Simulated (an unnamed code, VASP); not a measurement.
Hf3N4 in VASP and in the unnamed code

```xyz
14
Lattice="0.0000 4.5906 4.5906 4.5906 0.0000 4.5906 4.5906 4.5906 0.0000" Properties=species:S:1:pos:R:3 pbc="T T T"
Hf    3.4430    3.4430    5.7383
Hf    5.7383    5.7383    5.7383
Hf    2.2953    2.2953    2.2953
Hf    3.4430    5.7383    3.4430
Hf    0.0000    0.0000    0.0000
Hf    5.7383    3.4430    3.4430
N     5.8111    5.8111    7.9607
N     5.8111    7.9607    5.8111
N     7.9607    5.8111    5.8111
N     7.9607    7.9607    7.9607
N     3.5158    3.5158    3.5158
N     3.5158    5.6654    5.6654
N     5.6654    5.6654    3.5158
N     5.6654    3.5158    5.6654
```

Alike in both runs: functional PBEsol; k mesh 6 × 6 × 6; occupations gaussian, width 0.02 eV; no spin polarisation.

The unnamed code relaxed the structure, and its values are those at the end. VASP's run is a single point on that final structure, the one shown.

|  | VASP | unnamed code |
| --- | --- | --- |
| version | VASP 6.6.1 | unnamed code |
| potentials or method | VASP PAW PBE potentials, release 64 (Hf_pv, N) | scalar-relativistic, plane waves, PAW |
| plane-wave cutoff (eV) | 600 | 420 |
| valence electrons in the cell | 100 | 196 |

```tsv
	VASP	unnamed code	unnamed code less VASP
gap on the k mesh at the Fermi level (eV)	0.89	0.88	-0.012
least direct gap on the mesh (eV)	1.05	1.03	-0.024
pressure (GPa)	-13.5	-11.8	+1.66
rms of the force components (eV/Å)	0.019	0.004	-0.0146
```

VASP's potentials were made for PBE, not for PBEsol. VASP's potentials hold 100 valence electrons a cell and the unnamed code's 196, so a difference there can come from the potentials and not from the codes. The unnamed code's warnings: stress scf threshold loose.

Spin-orbit coupling is off throughout.

Cost of the runs:

|  | VASP | unnamed code |
| --- | --- | --- |
| wall time | not given | 8.9 s |
| run on | 1 core | 4 threads |
| processor | virtual AMD Turin | virtual AMD Turin (Zen 5) |
| launch command | `mpirun -np 1 vasp_std > vasp.out` | `dft run input.yaml --threads 4 --pin off --max-ram 10240MiB --backend cpu --events-out ev --progress --plain --runs-dir out` |

Each time is that of a single run on a host shared with other jobs, which can slow it. The unnamed code's time covers its whole relaxation, of 2 steps. The unnamed code was a development build. These times show the scale of the cost.
